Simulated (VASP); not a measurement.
## Fe: single point with LDA

Crystal: Fe.

```
CELL_PARAMETERS angstrom
2.27776 0.00000 0.00000
-1.13888 1.97260 0.00000
0.00000 0.00000 3.61174
ATOMIC_POSITIONS crystal
Fe 0.33333 0.66667 0.25000
Fe 0.66667 0.33333 0.75000
```

This isn't the form of Fe at room conditions, which is bcc.

* Program: VASP 6.6.1
* Task: single point
* Functional: LDA
* Potentials or basis: VASP PAW LDA potentials, release 64 (Fe_sv)
* Cutoff: 690 eV
* k mesh: 20 × 20 × 11
* Occupations: fermi-dirac, width 0.05 eV
* Spin: collinear spin, ferromagnetic start
* Starting moments: [2.5, 2.5] μB

```json
{
 "Pressure": "80.1 GPa",
 "Band gap on the k mesh": "zero (filled and empty bands overlap)",
 "Net moment": "0.00 μB per cell",
 "Valence electrons inside the program's atomic spheres": "Fe 14.05"
}
```

Levels at points of the mesh, in eV from the Fermi level:
Spin up:
```
           k point  band 13  band 14  band 15  band 16  band 17  band 18  band 19  band 20
(0.00, 0.00, 0.00)    -2.19    -1.70    -1.70    -1.18    -1.18     0.71     0.99     0.99
(0.50, 0.00, 0.00)    -2.49    -2.10    -1.49     1.17     1.49     1.53     3.63     6.39
```
Spin down:
| k point | band 14 | band 15 | band 16 | band 17 | band 18 | band 19 |
| --- | --- | --- | --- | --- | --- | --- |
| (0.00, 0.00, 0.00) | -1.70 | -1.70 | -1.18 | -1.18 | 0.71 | 0.99 |
| (0.50, 0.00, 0.00) | -2.10 | -1.49 | 1.17 | 1.49 | 1.53 | 3.63 |

Wall time 2.1 min on 1 thread of Intel(R) Xeon(R) 6975P-C (Granite Rapids), with other jobs on the host, peak memory 0.3 GiB.

Caveat: the cell stands under pressure; the moments typed at the start vanished in this run.
